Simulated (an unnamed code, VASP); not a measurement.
HfCl7: VASP beside the unnamed code

```
CELL_PARAMETERS angstrom
0.00000 4.82679 4.82679
4.82679 0.00000 4.82679
4.82679 4.82679 0.00000
ATOMIC_POSITIONS crystal
Hf 0.00000 0.00000 0.00000
Cl 0.50000 0.50000 0.50000
Cl 0.00000 0.00000 0.50000
Cl 0.50000 0.00000 0.50000
Cl 0.00000 0.50000 0.50000
Cl 0.50000 0.50000 0.00000
Cl 0.00000 0.50000 0.00000
Cl 0.50000 0.00000 0.00000
```

Change from the starting cell: species swapped into the LiPd7 type (Fm-3m, No. 225).

Alike in both runs: task relaxation of cell and atoms; functional PBE; k mesh 4 × 4 × 4; occupations gaussian, width 0.1 eV; no spin polarisation.

```csv
,VASP,unnamed code
version,VASP 6.6.1,unnamed code
potentials or method,"VASP PAW PBE potentials, release 64 (Hf_pv, Cl), cutoff 600 eV","scalar-relativistic, plane waves, PAW"
valence electrons in the cell,59,75
```

VASP gave:

| Item | Value |
| --- | --- |
| gap on the k mesh at the Fermi level, each at its own relaxed structure (eV) | none |
| relaxed volume (Å³/atom) | 19.55 |
| relaxed length of the cell vector where the two differ most in proportion (Å) | 6.047 |

Problem. Estimate the unnamed code's values.

Solution. gap on the k mesh at the Fermi level, each at its own relaxed structure (eV): none; relaxed volume (Å³/atom): 19.70; relaxed length of the cell vector where the two differ most in proportion (Å): 6.063.

A gap of «none» marks a metal or a gap that the smearing closes. VASP's potentials hold 59 valence electrons a cell and the unnamed code's 75, so a difference there can come from the potentials and not from the codes.

Neither program's run includes spin-orbit coupling. Noted on VASP's run: the volume moved by over 15 %.

Cost of the runs:

|  | VASP | unnamed code |
| --- | --- | --- |
| wall time | not given | 26 s |
| run on | 1 core | 1 thread |
| processor | Intel Xeon Platinum 8259CL (Skylake/Cascade Lake) | Arm Neoverse V2 |
| launch command | `mpirun -np 1 vasp_std > vasp.out` | `dft run input.yaml --threads 1 --pin off --max-ram 2048MiB --backend cpu --events-out ev --progress --plain --runs-dir out` |

Each time is that of a single run on a host shared with other jobs, which can slow it. The unnamed code's time covers its whole relaxation, of 6 steps. The unnamed code was a development build.
